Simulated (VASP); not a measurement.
# In (Fm-3m) in VASP: single point with PBEsol

Aim: the single point of In with PBEsol.

Program: VASP 6.6.1. These are calculated values, not measurements. Logs are shortened: lines on timing, memory, paths and dates and some standing lists are left out, and cuts for length are marked.

## (1) The cell of the first run

It takes space group Fm-3m (No. 225, cubic). Conventional cell: a = 6.642 Å, b = 6.642 Å, c = 6.642 Å, α = 90.00°, β = 90.00°, γ = 90.00°.

This isn't the form of In at room conditions, which is tetragonal.

## (2) Single point, PBEsol

Input file INCAR:

```
SYSTEM = In
ALGO     = Normal         ! electronic algorithm
EDIFF    = 1E-6           ! SCF threshold, eV
ENCUT    = 500            ! plane-wave cutoff, eV
GGA      = PS             ! functional
GGA_COMPAT= .FALSE.      
ISIF     = 2              ! what is computed and relaxed
ISMEAR   = 1              ! smearing method
LASPH    = .TRUE.         ! aspherical terms in the spheres
LCHARG   = .FALSE.        ! write CHGCAR
LREAL    = .FALSE.        ! projectors in reciprocal space
LWAVE    = .FALSE.        ! write WAVECAR
NBANDS   = 12             ! bands
NELM     = 120            ! most SCF steps
PREC     = Accurate       ! precision mode
SIGMA    = 0.1            ! smearing width, eV
```

Input file KPOINTS:

```
k-points
0
G
  6 6 6
  0 0 0
```

Input file POSCAR:

```
In
1.0
    0.0000000000      3.3210580000      3.3210580000
    3.3210580000      0.0000000000      3.3210580000
    3.3210580000      3.3210580000      0.0000000000
In
1
Direct
    0.5000000000      0.5000000000      0.5000000000
```

Potentials or basis: VASP PAW PBE potentials, release 64 (In_d).

Launch:

```
$ cat potpaw_PBE.64/In_d/POTCAR > POTCAR
$ mpirun -np 1 vasp_std > vasp.out
```

OUTCAR:

```text
SYSTEM = In
   EDIFF = 1E-6
   ENCUT = 500
   GGA = PS
   ISIF = 2
   ISMEAR = 1
   LASPH = .TRUE.
   LREAL = .FALSE.
   NELM = 120
   PREC = Accurate

 ion  position               nearest neighbor table
   1  0.500  0.500  0.500-

  LATTYP: Found a face centered cubic cell.
 ALAT       =     6.6421160000

  Lattice vectors:

 A1 = (   0.0000000000,   3.3210580000,   3.3210580000)
 A2 = (   3.3210580000,   0.0000000000,   3.3210580000)
 A3 = (   3.3210580000,   3.3210580000,   0.0000000000)

Analysis of symmetry for initial positions (statically):
=====================================================================
 Subroutine PRICEL returns:
 Original cell was already a primitive cell.

 Routine SETGRP: Setting up the symmetry group for a
 face centered cubic supercell.

 Subroutine GETGRP returns: Found 48 space group operations
 (whereof 48 operations were pure point group operations)
 out of a pool of 48 trial point group operations.

The static configuration has the point symmetry O_h .

Analysis of symmetry for dynamics (positions and initial velocities):
=====================================================================
 Subroutine PRICEL returns:
 Original cell was already a primitive cell.

 Routine SETGRP: Setting up the symmetry group for a
 face centered cubic supercell.

 Subroutine GETGRP returns: Found 48 space group operations
 (whereof 48 operations were pure point group operations)
 out of a pool of 48 trial point group operations.

The dynamic configuration has the point symmetry O_h .

 Subroutine INISYM returns: Found 48 space group operations
 (whereof 48 operations are pure point group operations),
 and found     1 'primitive' translations

----------------------------------------------------------------------------------------

                                     Primitive cell

  volume of cell :      73.2587

  direct lattice vectors                    reciprocal lattice vectors
     0.000000000  3.321058000  3.321058000    -0.150554432  0.150554432  0.150554432
     3.321058000  0.000000000  3.321058000     0.150554432 -0.150554432  0.150554432
     3.321058000  3.321058000  0.000000000     0.150554432  0.150554432 -0.150554432

  length of vectors
     4.696685265  4.696685265  4.696685265     0.260767925  0.260767925  0.260767925

  position of ions in fractional coordinates (direct lattice)
     0.500000000  0.500000000  0.500000000

  ion indices of the primitive-cell ions
   primitive index   ion index
                 1           1

----------------------------------------------------------------------------------------

 KPOINTS: k-points

Automatic generation of k-mesh.
 Grid dimensions read from file:
 generate k-points for:    6    6    6

 Generating k-lattice:

  Cartesian coordinates                     Fractional coordinates (reciprocal lattice)
    -0.025092405  0.025092405  0.025092405     0.166666667  0.000000000  0.000000000
     0.025092405 -0.025092405  0.025092405     0.000000000  0.166666667  0.000000000
     0.025092405  0.025092405 -0.025092405     0.000000000  0.000000000  0.166666667

  Length of vectors
     0.043461321  0.043461321  0.043461321

  Shift w.r.t. Gamma in fractional coordinates (k-lattice)
     0.000000000  0.000000000  0.000000000

 Subroutine IBZKPT returns following result:
 ===========================================

 Found     16 irreducible k-points:

 Following reciprocal coordinates:
            Coordinates               Weight
  0.000000  0.000000  0.000000      1.000000
  0.166667  0.000000  0.000000      8.000000
  0.333333  0.000000  0.000000      8.000000
  0.500000  0.000000  0.000000      4.000000
  0.166667  0.166667  0.000000      6.000000
  0.333333  0.166667  0.000000     24.000000
[... 8 lines left out ...]
 -0.333333  0.333333  0.166667     24.000000
 -0.333333  0.500000  0.166667     12.000000
   k-points           NKPTS =     16   k-points in BZ     NKDIM =     16   number of bands    NBANDS=     12
   number of dos      NEDOS =    301   number of ions     NIONS =      1
   total plane-waves  NPLWV =  46656
   dimension x,y,z NGX =    36 NGY =   36 NGZ =   36
   dimension x,y,z NGXF=    72 NGYF=   72 NGZF=   72
   ions per type =               1
   NGX,Y,Z   is equivalent  to a cutoff of  12.74, 12.74, 12.74 a.u.
   NGXF,Y,Z  is equivalent  to a cutoff of  25.49, 25.49, 25.49 a.u.
 SYSTEM =  In
   PREC   = accura    normal or accurate (medium, high low for compatibility)
   ISTART =      0    job   : 0-new  1-cont  2-samecut
   ICHARG =      2    charge: 1-file 2-atom 10-const
   ISPIN  =      1    spin polarized calculation?
   LNONCOLLINEAR =      F non collinear calculations
   LSORBIT =      F    spin-orbit coupling
   LASPH  =      T    aspherical Exc in radial PAW
   ENCUT  =  500.0 eV  36.75 Ry    6.06 a.u.   8.56  8.56  8.56*2*pi/ulx,y,z
   NELM   =    120;   NELMIN=  2; NELMDL= -5     # of ELM steps
   EDIFF  = 0.1E-05   stopping-criterion for ELM
   LREAL  =      F    real-space projection
   EDIFFG = 0.1E-04   stopping-criterion for IOM
   NSW    =      0    number of steps for IOM
   IBRION =     -1    ionic relax: 0-MD 1-quasi-New 2-CG
   NFREE  =      0    steps in history (QN), initial steepest desc. (CG)
   ISIF   =      2    stress and relaxation
   ISYM   =      2    0-nonsym 1-usesym 2-fastsym
   POTIM  = 0.5000    time-step for ionic-motion
   TEBEG  =    0.0;   TEEND  =   0.0 temperature during run
   PSTRESS=    0.0 pullay stress
   NELECT =      13.0000    total number of electrons
   NUPDOWN=      -1.0000    fix difference up-down
   EMIN   =  10.00;   EMAX   =-10.00  energy-range for DOS
   EFERMI =   0.00;   METHOD = LEGACY
   ISMEAR =     1;   SIGMA  =   0.10  broadening in eV -4-tet -1-fermi 0-gaus
   EFERMI_NEDOS =   21; number of points for ismear=-14 and -15
   IALGO  =     38    algorithm
   IMIX   =      4    mixing-type and parameters
     AMIX     =   0.40;   BMIX     =  1.00
     AMIX_MAG =   1.60;   BMIX_MAG =  1.00
  volume/ion in A,a.u.               =      73.26       494.37
  Fermi-wavevector in a.u.,A,eV,Ry     =   0.919961  1.738475 11.514999  0.846329
  Thomas-Fermi vector in A             =   2.045213
   LORBIT       =      0    0 simple, 1 ext, 2 COOP (PROOUT), +10 PAW based schemes
   GGA     = PS    functional components
   LHFCALC =     F    Hartree Fock is set to
   AEXX    =    0.0000 exact exchange contribution
   IVDW    =     0    specifies the selected vdW correction
   LEPSILON=     F    determine dielectric tensor
   LRPA    =     F    only Hartree local field effects (RPA)
 non-spin polarized calculation
 Methfessel and Paxton  Order N= 1 SIGMA  =   0.10
  energy-cutoff  :      500.00
  volume of cell :       73.26
 maximum number of plane-waves:      1874
 NGX is ok and might be reduce to    36

 number of electron      13.0000008 magnetization

 Free energy of the ion-electron system (eV)
  ---------------------------------------------------
  ext. energy  EPLUGINS =         0.00000000
  ---------------------------------------------------
  free energy    TOTEN  =        -1.54388792 eV

  energy without entropy =       -1.54485912  energy(sigma->0) =       -1.54421165

 E-fermi :   0.4582     XC(G=0):  -6.3530

 val. band max:        0.4578274262   @ k =  -0.3333   0.5000   0.1667
 cond. band min:       0.5681860418   @ k =   0.3333   0.0000   0.0000
 fundamental gap:      0.1103586156
 Fermi energy:         0.4581956872

 k-point     1 :       0.0000    0.0000    0.0000
  band No.  band energies     occupation
      1     -14.4126      2.00000
      2     -14.4126      2.00000
      3     -14.4126      2.00000
      4     -14.4067      2.00000
      5     -14.4067      2.00000
      6      -5.1382      2.00000
      7       4.1177      0.00000
      8       4.1177      0.00000
      9       4.1177      0.00000
     10       5.8804      0.00000
     11       8.3377      0.00000
     12       8.3377      0.00000

 k-point     2 :       0.1667    0.0000    0.0000
  band No.  band energies     occupation
      1     -14.4121      2.00000
      2     -14.4113      2.00000
      3     -14.4113      2.00000
      4     -14.4063      2.00000
      5     -14.4063      2.00000
      6      -4.9276      2.00000
      7       2.4966      0.00000
      8       3.9441      0.00000
      9       3.9441      0.00000
     10       6.5058      0.00000
     11       8.0651      0.00000
     12       8.6273      0.00000

 k-point     3 :       0.3333    0.0000    0.0000
  band No.  band energies     occupation
      1     -14.4113      2.00000
      2     -14.4113      2.00000
      3     -14.4110      2.00000
      4     -14.4024      2.00000
      5     -14.4024      2.00000
      6      -4.3876      2.00000
      7       0.5682     -0.06526
      8       3.6655      0.00000
      9       3.6655      0.00000
     10       6.0600      0.00000
     11       8.1244      0.00000
     12       8.1244      0.00000
[... 166 lines left out ...]
 k-point    15 :      -0.3333    0.3333    0.1667
  band No.  band energies     occupation
      1     -14.4115      2.00000
      2     -14.4092      2.00000
      3     -14.4053      2.00000
      4     -14.4044      2.00000
      5     -14.3996      2.00000
      6      -3.6922      2.00000
      7       0.3656      2.03138
      8       1.3741     -0.00000
      9       2.4004     -0.00000
     10       6.5692      0.00000
     11       7.5998      0.00000
     12       9.1153      0.00000

 k-point    16 :      -0.3333    0.5000    0.1667
  band No.  band energies     occupation
      1     -14.4135      2.00000
      2     -14.4111      2.00000
      3     -14.4032      2.00000
      4     -14.4027      2.00000
      5     -14.3981      2.00000
      6      -3.5730      2.00000
      7       0.4578      1.00623
      8       1.4634     -0.00000
      9       1.8144     -0.00000
     10       6.0208      0.00000
     11       6.9558      0.00000
     12       9.7079      0.00000

------------------------ aborting loop because EDIFF is reached ----------------------------------------

  FORCE on cell =-STRESS in cart. coord.  units (eV):
  Direction    XX          YY          ZZ          XY          YZ          ZX
  --------------------------------------------------------------------------------------
  -------------------------------------------------------------------------------------
  Total       -1.5168308     -1.5168308     -1.5168308      0.0000000      0.0000000     -0.0000000
  in kB      -33.1732753    -33.1732753    -33.1732753      0.0000000      0.0000000     -0.0000000
  external PRESSURE =     -33.1732753 kB  Pullay stress =       0.0000000 kB

 VOLUME and BASIS-vectors are now :
 -----------------------------------------------------------------------------
  energy-cutoff  :      500.00
  volume of cell :       73.26
      direct lattice vectors                 reciprocal lattice vectors
     0.000000000  3.321058000  3.321058000    -0.150554432  0.150554432  0.150554432
     3.321058000  0.000000000  3.321058000     0.150554432 -0.150554432  0.150554432
     3.321058000  3.321058000  0.000000000     0.150554432  0.150554432 -0.150554432

 POSITION                                       TOTAL-FORCE (eV/Angst)
 -----------------------------------------------------------------------------------
      3.32106      3.32106      3.32106        -0.000000      0.000000     -0.000000
 -----------------------------------------------------------------------------------
    total drift:                                0.000000      0.000000      0.000000

  FREE ENERGIE OF THE ION-ELECTRON SYSTEM (eV)
  ---------------------------------------------------
  free  energy   TOTEN  =        -1.5438879172 eV

  energy  without entropy=       -1.5448591189  energy(sigma->0) =       -1.54421165
```

Wall time 17 s (1 thread of Intel Xeon Platinum 8259CL at 2.50GHz (Skylake/Cascade Lake), shared host); peak memory 0.19 GiB.

Results:

* Free energy: -1.5439 eV
* Pressure: -3.3 GPa
* Band gap on the k mesh: zero (an odd number of electrons rules out a gap without spin polarisation)

Levels at points of the mesh, in eV from the Fermi level:
```csv
k point,band 3,band 4,band 5,band 6,band 7,band 8,band 9,band 10
"(0.00, 0.00, 0.00)",-14.87,-14.86,-14.86,-5.60,3.66,3.66,3.66,5.42
"(0.50, 0.00, 0.00)",-14.87,-14.86,-14.86,-4.46,-0.77,3.09,3.09,5.43
"(0.50, 0.50, 0.00)",-14.86,-14.86,-14.86,-4.05,-0.36,1.91,1.91,4.08
```

Caveat: the cell stands under tension; the PAW data sets were made with another functional, which shifts forces and pressure a little; spin-orbit coupling is left out, which moves the levels of the heavy elements.

The gap in the log of VASP goes by the Fermi energy; the results here count the filled bands.